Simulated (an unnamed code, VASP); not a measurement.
**TiO in VASP and in the unnamed code**

INCAR

```
SYSTEM = TiO
PREC = Accurate
ENCUT = 600
EDIFF = 1E-6
ISMEAR = -1
SIGMA = 0.1
LREAL = .False.
LASPH = .True.
NELM = 200
ALGO = Normal
ISIF = 2
LWAVE = .False.
LCHARG = .False.
ISPIN = 2
MAGMOM = 2 -2 -2 2 0 0 0 0
LORBIT = 11
LMAXMIX = 4
GGA = PE
NBANDS = 50
GGA_COMPAT = .False.
```

KPOINTS

```
Automatic mesh
0
Gamma
  1 1 1
  0 0 0
```

File POSCAR:

```
TiO
1.0
    5.3236579802      0.0000000000      0.0000000000
    0.0000000000      5.3236579802      0.0000000000
    0.0000000000      0.0000000000      2.6618289901
Ti O
4 4
Direct
   -0.0038039220      0.0072549020      0.0152549020
   -0.0018431370      0.4926666670      0.0187058820
    0.4913333330      0.0017647060      0.0161960780
    0.4958823530      0.4937647060      0.0177647060
    0.2465882350      0.2453333330      0.5230196080
    0.2598431370      0.7509803920      0.5273333330
    0.7513725490      0.2555294120      0.5233333330
    0.7461960780      0.7514509800      0.5123529410
```

Input for the unnamed code:

```yaml
crystal:
  lattice:
    - [5.323657980157, 0.0, 0.0]
    - [0.0, 5.323657980157, 0.0]
    - [0.0, 0.0, 2.661828990078]
  atoms:
    - { symbol: Ti, position: [-0.003803922, 0.007254902, 0.015254902], spin: 2 }
    - { symbol: O, position: [0.246588235, 0.245333333, 0.523019608] }
    - { symbol: Ti, position: [-0.001843137, 0.492666667, 0.018705882], spin: -2 }
    - { symbol: O, position: [0.259843137, 0.750980392, 0.527333333] }
    - { symbol: Ti, position: [0.491333333, 0.001764706, 0.016196078], spin: -2 }
    - { symbol: O, position: [0.751372549, 0.255529412, 0.523333333] }
    - { symbol: Ti, position: [0.495882353, 0.493764706, 0.017764706], spin: 2 }
    - { symbol: O, position: [0.746196078, 0.75145098, 0.512352941] }
hamiltonian:
  xc: pbe
  pseudopotentials: { kind: paw }
kpoints:
  mp_grid: { grid: [1, 1, 1], shift: [0, 0, 0] }
magnetization:
  spin_polarized: true
scf:
  occupations: { method: fermi_dirac }
  mixing: { algorithm: broyden }
```

Alike in both runs: task single point; functional PBE; k mesh 1 × 1 × 1; collinear spin.

|  | VASP | unnamed code |
| --- | --- | --- |
| version | VASP 6.6.1 | unnamed-code development build ahead of 0.2.0 |
| potentials or method | VASP PAW PBE potentials, release 64 (Ti_sv, O) | PAW (an earlier, plane waves, scalar-relativistic |
| plane-wave cutoff (eV) | 600 | 930 |
| occupations | fermi-dirac, width 0.1 eV | fermi-dirac |

The unnamed code gave:

```
net moment per atom (μB)                                      : 0.00
size of the moment on the site where the two differ most (μB) : 0.17
```

Task: Which values does VASP return?

Result: net moment per atom (μB): 0.00; size of the moment on the site where the two differ most (μB): 0.21.

Site moments also hang on the region over which each program counts them. The unnamed code's warnings: stability check not made.

The k mesh is coarse, so the values compare programs but aren't converged.
